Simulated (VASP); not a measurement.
Runs of VASP 6.6.1 on GaH. The structure is that of space group P6/mmm (No. 191), or close to it. The cells are those of the table. The cell was generated, and may not be a known phase.

```csv
task,cell,k mesh,cutoff (eV),smearing,gap on the mesh (eV),pressure (GPa),relaxed volume (Å³/atom)
relaxation of cell and atoms,"relaxed from a = 2.268, b = 2.268, c = 7.131 Å, angles 90.0, 90.0, 120.0°, 2 atoms",7 × 7 × 2,600,gaussian 0.15 eV,none,0.1,(b)
single point,"a = 2.840, b = 2.840, c = 3.317 Å, angles 90.0, 90.0, 120.0°, 2 atoms",6 × 6 × 6,500,gaussian 0.1 eV,none,4.3,-
single point,"a = 2.684, b = 2.684, c = 3.467 Å, angles 90.0, 90.0, 120.0°, 2 atoms",18 × 18 × 14,520,gaussian 0.1 eV,none,6.9,-
single point,"a = 2.787, b = 2.787, c = 3.541 Å, angles 90.0, 90.0, 120.0°, 2 atoms",18 × 18 × 12,520,gaussian 0.1 eV,none,0.0,-
single point,"a = 2.807, b = 2.807, c = 3.469 Å, angles 90.0, 90.0, 120.0°, 2 atoms",6 × 6 × 4,520,gaussian 0.15 eV,none,-0.1,-
relaxation of cell and atoms,"relaxed from a = 2.898, b = 2.898, c = 3.472 Å, angles 90.0, 90.0, 120.0°, 2 atoms",6 × 6 × 4,600,gaussian 0.15 eV,none,0.1,(a)
single point,"a = 2.791, b = 2.791, c = 3.504 Å, angles 90.0, 90.0, 120.0°, 2 atoms",6 × 6 × 6,500,gaussian 0.1 eV,none,0.0,-
single point,"a = 2.650, b = 2.650, c = 3.439 Å, angles 90.0, 90.0, 120.0°, 2 atoms",18 × 18 × 14,520,gaussian 0.1 eV,none,10.2,-
```

Alike in all rows: level PBE; potentials or basis VASP PAW PBE potentials, release 64 (Ga_d, H); no spin polarisation.

Estimate the missing entries.

(a) 11.80; (b) 12.86.

Caveats: some runs use coarse meshes; the cell stands under pressure (at least some runs); the volume moved by over 15 % at a fixed basis, so the end points are rough (at least some runs).

A k mesh can miss the band edges, and the runs leave out spin-orbit coupling on Ga.

A gap of «none» marks levels without a gap at the run's occupations.

Wall time of the runs with 2 atoms in the input: PBE single point (6 runs), 12 s to 1.8 min each; PBE cell relaxation (2 runs), 42 s to 3.5 min each. They ran on one MPI rank of Intel Xeon 8259CL. Launch command: `mpirun -np 1 vasp_std > vasp.out`. The times give a sense of scale, and aren't a controlled comparison. The hosts were shared with other jobs.
